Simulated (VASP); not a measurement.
# LiCd12 (a cell with a defect) in VASP: relaxation of the atoms with PBE

Aim: the relaxation of the atoms of LiCd12 (a cell with a defect) with PBE.

Program: VASP 6.6.1. These are calculated values, not measurements. Logs are shortened: lines on timing, memory, paths and dates and some standing lists are left out, and cuts for length are marked.

### Step 1. The cell of the first run

The cell holds a defect, 13 atoms: a = 5.960 Å, b = 8.940 Å, c = 5.620 Å, α = 90.00°, β = 90.00°, γ = 120.00°.

### Step 2. Relaxation of the atoms, PBE

File INCAR:

```
ALGO = Normal
EDIFF = 1E-6
EDIFFG = -0.03
ENCUT = 520
GGA = PE
IBRION = 2
ISIF = 2
ISMEAR = 0
LASPH = True
LCHARG = False
LREAL = False
LUSENCCL = False
LWAVE = False
NELM = 60
NSW = 80
PREC = Accurate
SIGMA = 0.1
```

File KPOINTS:

```
k-points
0
Gamma
  3 2 3
```

File POSCAR:

```
LiCd12
1.0
    5.9600000000      0.0000000000      0.0000000000
   -4.4700000000      7.7422670000      0.0000000000
    0.0000000000      0.0000000000      5.6202800000
Cd Li
12 1
Direct
    0.0000000000      0.0000000000      0.0000000000
    0.1666667000      0.2222222000      0.5000000000
    0.0000000000      0.3333333000      0.0000000000
    0.1666667000      0.5555556000      0.5000000000
    0.0000000000      0.6666667000      0.0000000000
    0.1666667000      0.8888889000      0.5000000000
    0.5000000000      0.0000000000      0.0000000000
    0.6666667000      0.2222222000      0.5000000000
    0.5000000000      0.3333333000      0.0000000000
    0.6666667000      0.5555556000      0.5000000000
    0.5000000000      0.6666667000      0.0000000000
    0.6666667000      0.8888889000      0.5000000000
    0.8345226000      0.1184998000      0.7490744000
```

Potentials or basis: VASP PAW PBE potentials, release 64 (Cd, Li_sv).

Run with:

```
cat potpaw_PBE.64/Cd/POTCAR potpaw_PBE.64/Li_sv/POTCAR > POTCAR
mpirun -np 1 vasp_std > vasp.out
```

OUTCAR:

```text
EDIFF = 1E-6
   EDIFFG = -0.03
   ENCUT = 520
   GGA = PE
   IBRION = 2
   ISIF = 2
   ISMEAR = 0
   LASPH = True
   LREAL = False
   NELM = 60
   NSW = 80
   PREC = Accurate

 ion  position               nearest neighbor table
   1  0.000  0.000  0.000-  13 2.26   5 2.98   3 2.98   9 2.98  11 2.98   7 2.98   7 2.98   2 3.29
                             2 3.29  12 3.29  12 3.29   6 3.29   6 3.29
   2  0.167  0.222  0.500-  13 2.21   6 2.98  12 2.98   8 2.98   8 2.98  10 2.98   4 2.98   1 3.29
                             1 3.29   9 3.29   9 3.29   3 3.29   3 3.29
   3  0.000  0.333  0.000-  13 2.18   1 2.98   7 2.98   9 2.98   9 2.98  11 2.98   5 2.98   8 3.29
                             8 3.29   2 3.29   2 3.29   4 3.29   4 3.29
   4  0.167  0.556  0.500-   6 2.98  12 2.98  10 2.98  10 2.98   8 2.98   2 2.98  11 3.29  11 3.29
                             5 3.29   5 3.29   3 3.29   3 3.29
   5  0.000  0.667  0.000-   1 2.98   7 2.98  11 2.98  11 2.98   9 2.98   3 2.98   6 3.29   6 3.29
                            10 3.29  10 3.29   4 3.29   4 3.29
   6  0.167  0.889  0.500-   2 2.98   4 2.98   8 2.98  10 2.98  12 2.98  12 2.98   5 3.29   5 3.29
                             7 3.29   7 3.29   1 3.29   1 3.29
   7  0.500  0.000  0.000-  13 2.23  11 2.98   9 2.98   3 2.98   5 2.98   1 2.98   1 2.98   8 3.29
                             8 3.29   6 3.29   6 3.29  12 3.29  12 3.29
   8  0.667  0.222  0.500-  13 2.18  12 2.98   6 2.98   2 2.98   2 2.98   4 2.98  10 2.98   7 3.29
                             7 3.29   3 3.29   3 3.29   9 3.29   9 3.29
   9  0.500  0.333  0.000-   7 2.98   1 2.98   3 2.98   3 2.98   5 2.98  11 2.98   2 3.29   2 3.29
                             8 3.29   8 3.29  10 3.29  10 3.29
  10  0.667  0.556  0.500-  12 2.98   6 2.98   4 2.98   4 2.98   2 2.98   8 2.98   5 3.29   5 3.29
                            11 3.29  11 3.29   9 3.29   9 3.29
  11  0.500  0.667  0.000-   7 2.98   1 2.98   5 2.98   5 2.98   3 2.98   9 2.98  12 3.29  12 3.29
                             4 3.29   4 3.29  10 3.29  10 3.29
  12  0.667  0.889  0.500-  13 2.26  10 2.98   8 2.98   2 2.98   4 2.98   6 2.98   6 2.98  11 3.29
                            11 3.29   1 3.29   1 3.29   7 3.29   7 3.29
  13  0.835  0.118  0.749-   8 2.18   3 2.18   2 2.21   7 2.23  12 2.26   1 2.26

  LATTYP: Found a simple monoclinic cell.
 ALAT       =     5.9600000000
 B/A-ratio  =     0.9430000000
 C/A-ratio  =     1.3228756374
 COS(beta)  =    -0.1889822391

  Lattice vectors:

 A1 = (   5.9600000000,   0.0000000000,   0.0000000000)
 A2 = (   0.0000000000,   0.0000000000,   5.6202800000)
 A3 = (  -1.4900000000,  -7.7422670000,   0.0000000000)

Analysis of symmetry for initial positions (statically):
=====================================================================
 Subroutine PRICEL returns:
 Original cell was already a primitive cell.

 Routine SETGRP: Setting up the symmetry group for a
 simple monoclinic supercell.

 Subroutine GETGRP returns: Found  1 space group operations
 (whereof  1 operations were pure point group operations)
 out of a pool of  4 trial point group operations.

The static configuration has the point symmetry C_1 .

Analysis of symmetry for dynamics (positions and initial velocities):
=====================================================================
 Subroutine PRICEL returns:
 Original cell was already a primitive cell.

 Routine SETGRP: Setting up the symmetry group for a
 simple monoclinic supercell.

 Subroutine GETGRP returns: Found  1 space group operations
 (whereof  1 operations were pure point group operations)
 out of a pool of  4 trial point group operations.

The dynamic configuration has the point symmetry C_1 .

 Subroutine INISYM returns: Found  1 space group operations
 (whereof  1 operations are pure point group operations),
 and found     1 'primitive' translations

----------------------------------------------------------------------------------------

                                     Primitive cell

  volume of cell :     259.3417

  direct lattice vectors                    reciprocal lattice vectors
     5.960000000  0.000000000  0.000000000     0.167785235  0.096870852 -0.000000000
    -4.470000000  7.742267000  0.000000000     0.000000000  0.129161136  0.000000000
     0.000000000  0.000000000  5.620280000     0.000000000 -0.000000000  0.177927078

  length of vectors
     5.960000000  8.939999905  5.620280000     0.193741702  0.129161136  0.177927078

  position of ions in fractional coordinates (direct lattice)
     0.000000000  0.000000000  0.000000000
[... 79 lines left out ...]
  0.333333  0.500000  0.000000      2.000000
  0.000000  0.000000  0.333333      2.000000
  0.333333  0.000000  0.333333      2.000000
 -0.333333  0.000000  0.333333      2.000000
  0.000000  0.500000  0.333333      2.000000
  0.333333  0.500000  0.333333      2.000000
 -0.333333  0.500000  0.333333      2.000000
   k-points           NKPTS =     10   k-points in BZ     NKDIM =     10   number of bands    NBANDS=     88
   number of dos      NEDOS =    301   number of ions     NIONS =     13
   total plane-waves  NPLWV = 141120
   dimension x,y,z NGX =    48 NGY =   70 NGZ =   42
   dimension x,y,z NGXF=    96 NGYF=  140 NGZF=   84
   ions per type =              12   1
   NGX,Y,Z   is equivalent  to a cutoff of  13.39, 13.02, 12.42 a.u.
   NGXF,Y,Z  is equivalent  to a cutoff of  26.78, 26.03, 24.85 a.u.
 SYSTEM =  unknown system
   PREC   = accura    normal or accurate (medium, high low for compatibility)
   ISTART =      0    job   : 0-new  1-cont  2-samecut
   ICHARG =      2    charge: 1-file 2-atom 10-const
   ISPIN  =      1    spin polarized calculation?
   LNONCOLLINEAR =      F non collinear calculations
   LSORBIT =      F    spin-orbit coupling
   LASPH  =      T    aspherical Exc in radial PAW
   ENCUT  =  520.0 eV  38.22 Ry    6.18 a.u.  11.08 16.62 10.45*2*pi/ulx,y,z
   NELM   =     60;   NELMIN=  2; NELMDL= -5     # of ELM steps
   EDIFF  = 0.1E-05   stopping-criterion for ELM
   LREAL  =      F    real-space projection
   EDIFFG = -.3E-01   stopping-criterion for IOM
   NSW    =     80    number of steps for IOM
   IBRION =      2    ionic relax: 0-MD 1-quasi-New 2-CG
   NFREE  =      1    steps in history (QN), initial steepest desc. (CG)
   ISIF   =      2    stress and relaxation
   ISYM   =      2    0-nonsym 1-usesym 2-fastsym
   POTIM  = 0.5000    time-step for ionic-motion
   TEBEG  =    0.0;   TEEND  =   0.0 temperature during run
   PSTRESS=    0.0 pullay stress
   NELECT =     147.0000    total number of electrons
   NUPDOWN=      -1.0000    fix difference up-down
   EMIN   =  10.00;   EMAX   =-10.00  energy-range for DOS
   EFERMI =   0.00;   METHOD = LEGACY
   ISMEAR =     0;   SIGMA  =   0.10  broadening in eV -4-tet -1-fermi 0-gaus
   EFERMI_NEDOS =   21; number of points for ismear=-14 and -15
   IALGO  =     38    algorithm
   IMIX   =      4    mixing-type and parameters
     AMIX     =   0.40;   BMIX     =  1.00
     AMIX_MAG =   1.60;   BMIX_MAG =  1.00
  volume/ion in A,a.u.               =      19.95       134.62
  Fermi-wavevector in a.u.,A,eV,Ry     =   1.354846  2.560287 24.974946  1.835607
  Thomas-Fermi vector in A             =   2.481983
   LORBIT       =      0    0 simple, 1 ext, 2 COOP (PROOUT), +10 PAW based schemes
   GGA     = PE    functional components
   LHFCALC =     F    Hartree Fock is set to
   AEXX    =    0.0000 exact exchange contribution
   IVDW    =     0    specifies the selected vdW correction
   LEPSILON=     F    determine dielectric tensor
   LRPA    =     F    only Hartree local field effects (RPA)
 conjugate gradient relaxation of ions
 non-spin polarized calculation
 Gauss-broadening in eV      SIGMA  =   0.10
  energy-cutoff  :      520.00
  volume of cell :      259.34
 maximum number of plane-waves:      7003
 NGX is ok and might be reduce to    48

--------------------------------------- Ionic step        1  -------------------------------------------

 number of electron     146.9999987 magnetization

 Free energy of the ion-electron system (eV)
  ---------------------------------------------------
  ext. energy  EPLUGINS =         0.00000000
  ---------------------------------------------------
  free energy    TOTEN  =        -7.89840206 eV

  energy without entropy =       -7.85171957  energy(sigma->0) =       -7.87506081

------------------------ aborting loop because EDIFF is reached ----------------------------------------

  FORCE on cell =-STRESS in cart. coord.  units (eV):
  Direction    XX          YY          ZZ          XY          YZ          ZX
  --------------------------------------------------------------------------------------
  -------------------------------------------------------------------------------------
  Total       16.0747386     16.6959890     13.4355062     -0.1047428      0.0857402      0.1668794
  in kB       99.3075222    103.1455213     83.0027075     -0.6470868      0.5296913      1.0309582
  external PRESSURE =      95.1519170 kB  Pullay stress =       0.0000000 kB
[... 122 lines left out ...]
  FREE ENERGIE OF THE ION-ELECTRON SYSTEM (eV)
  ---------------------------------------------------
  free  energy   TOTEN  =        -8.8854719308 eV

  energy  without entropy=       -8.8330470453  energy(sigma->0) =       -8.85925949

[... ionic steps 4 to 53 ...]

--------------------------------------- Ionic step       54  -------------------------------------------

 number of electron     147.0000010 magnetization

------------------------ aborting loop because EDIFF is reached ----------------------------------------
[... 89 lines left out ...]
--------------------------------------- Ionic step       56  -------------------------------------------

 number of electron     147.0000010 magnetization

 Free energy of the ion-electron system (eV)
  ---------------------------------------------------
  ext. energy  EPLUGINS =         0.00000000
  ---------------------------------------------------
  free energy    TOTEN  =        -9.65797216 eV

  energy without entropy =       -9.62150803  energy(sigma->0) =       -9.63974009

 E-fermi :   3.5069     XC(G=0): -11.1415

 val. band max:        3.4936522340   @ k =   0.0000   0.5000   0.3333
 cond. band min:       3.5570451013   @ k =   0.0000   0.0000   0.3333
 fundamental gap:      0.0633928674
 Fermi energy:         3.5068746923

 k-point     1 :       0.0000    0.0000    0.0000
  band No.  band energies     occupation
      1     -43.2661      2.00000
      2      -6.8269      2.00000
      3      -6.7395      2.00000
      4      -6.7168      2.00000
      5      -6.6360      2.00000
      6      -6.5933      2.00000
[... 869 lines left out ...]
     84       8.4188      0.00000
     85       8.5478      0.00000
 [bands above 85 left out]

------------------------ aborting loop because EDIFF is reached ----------------------------------------

  FORCE on cell =-STRESS in cart. coord.  units (eV):
  Direction    XX          YY          ZZ          XY          YZ          ZX
  --------------------------------------------------------------------------------------
  -------------------------------------------------------------------------------------
  Total       12.0895000     15.2507968     13.2901314      2.1086257     -0.1076704      0.3862435
  in kB       74.6872664     94.2173232     82.1046020     13.0267994     -0.6651731      2.3861593
  external PRESSURE =      83.6697305 kB  Pullay stress =       0.0000000 kB
[... 28 lines left out ...]
  FREE ENERGIE OF THE ION-ELECTRON SYSTEM (eV)
  ---------------------------------------------------
  free  energy   TOTEN  =        -9.6579721597 eV

  energy  without entropy=       -9.6215080299  energy(sigma->0) =       -9.63974009

 reached required accuracy - stopping structural energy minimisation
```

Wall time 21 min (1 × NVIDIA H100 80GB with 1 thread of Intel Xeon 8481C, shared host); peak memory 1.3 GiB.

What came out:

```
Free energy                  : -9.6580 eV
Energy gained by relaxing    : 135.4 meV/atom
Ionic steps                  : 56
Largest force after relaxing : 0.024 eV/Å
Band gap on the k mesh       : zero (an odd number of electrons rules out a gap without spin polarisation)
```

Forces in eV/Å, atoms in the order of the input:
```
Cd   0.014 -0.005 -0.008
Cd  -0.012  0.015 -0.001
Cd  -0.007 -0.014 -0.006
Cd  -0.003  0.006 -0.004
Cd   0.010 -0.005 -0.001
Cd  -0.017  0.000  0.001
Cd   0.010 -0.017 -0.006
Cd  -0.001  0.010  0.012
Cd  -0.002 -0.002 -0.015
Cd   0.014 -0.006  0.014
Cd   0.012  0.004  0.017
Cd  -0.009 -0.005  0.008
Li  -0.007  0.019 -0.012
```

Step by step:
```tsv
step	energy change (eV)	largest force (eV/Å)	pressure (GPa)
1	0.0000	2.1206	9.52
3	-0.9871	0.8153	8.87
5	-1.1072	0.3850	8.61
7	-1.3068	0.3845	8.50
9	-1.4163	0.2029	8.58
11	-1.4392	0.1912	8.50
13	-1.4676	0.2128	8.39
15	-1.4782	0.2729	8.55
17	-1.5116	0.1138	8.39
19	-1.5193	0.0553	8.41
21	-1.5254	0.0935	8.41
23	-1.5355	0.1088	8.39
25	-1.5613	0.1570	8.39
27	-1.5666	0.2168	8.41
29	-1.5799	0.2140	8.44
31	-1.5651	0.4824	8.74
33	-1.6043	0.2322	8.52
35	-1.6056	0.4233	8.67
37	-1.6407	0.1790	8.54
39	-1.6660	0.1817	8.57
41	-1.6956	0.1595	8.52
43	-1.7165	0.1394	8.48
45	-1.7321	0.1175	8.47
47	-1.7402	0.1055	8.46
49	-1.7481	0.1293	8.44
51	-1.7538	0.0824	8.42
53	-1.7574	0.0635	8.39
55	-1.7587	0.0358	8.38
56	-1.7596	0.0241	8.37
```

Final structure:
```cif
data_structure
_symmetry_space_group_name_H-M 'P 1'
_symmetry_Int_Tables_number 1
_cell_length_a 5.9600
_cell_length_b 8.9400
_cell_length_c 5.6203
_cell_angle_alpha 90.000
_cell_angle_beta 90.000
_cell_angle_gamma 120.000
_cell_volume 259.34
loop_
_atom_site_label
_atom_site_type_symbol
_atom_site_fract_x
_atom_site_fract_y
_atom_site_fract_z
_atom_site_occupancy
Cd1 Cd 0.00289 0.00764 0.02969 1
Cd2 Cd 0.16056 0.21456 0.50212 1
Cd3 Cd 0.11056 0.36748 0.05542 1
Cd4 Cd 0.13060 0.54408 0.55000 1
Cd5 Cd 0.98195 0.63940 0.03060 1
Cd6 Cd 0.19328 0.89406 0.58692 1
Cd7 Cd 0.43724 0.95276 0.08899 1
Cd8 Cd 0.66157 0.24732 0.37340 1
Cd9 Cd 0.53599 0.31833 0.89503 1
Cd10 Cd 0.64109 0.55891 0.44573 1
Cd11 Cd 0.54375 0.68551 0.93399 1
Cd12 Cd 0.67947 0.88336 0.48652 1
Li1 Li 0.75555 0.13842 0.77065 1
```

Levels at points of the mesh, in eV from the Fermi level:
```tsv
k point	band 71	band 72	band 73	band 74	band 75	band 76
(0.00, 0.00, 0.00)	-1.36	-1.24	-0.30	-0.08	0.23	0.49
(0.00, 0.50, 0.00)	-2.54	-2.29	-1.76	-0.14	0.73	0.93
```

Caveat: the k points lie up to 0.41 Å⁻¹ apart, too coarse for converged energies and pressures of a metal; the cutoff is under 1.25 times the usual one of these potentials, so pressure, stress and relaxed cells hold a basis-set (Pulay) error.

The gap in the log of VASP goes by the Fermi energy; the results here count the filled bands.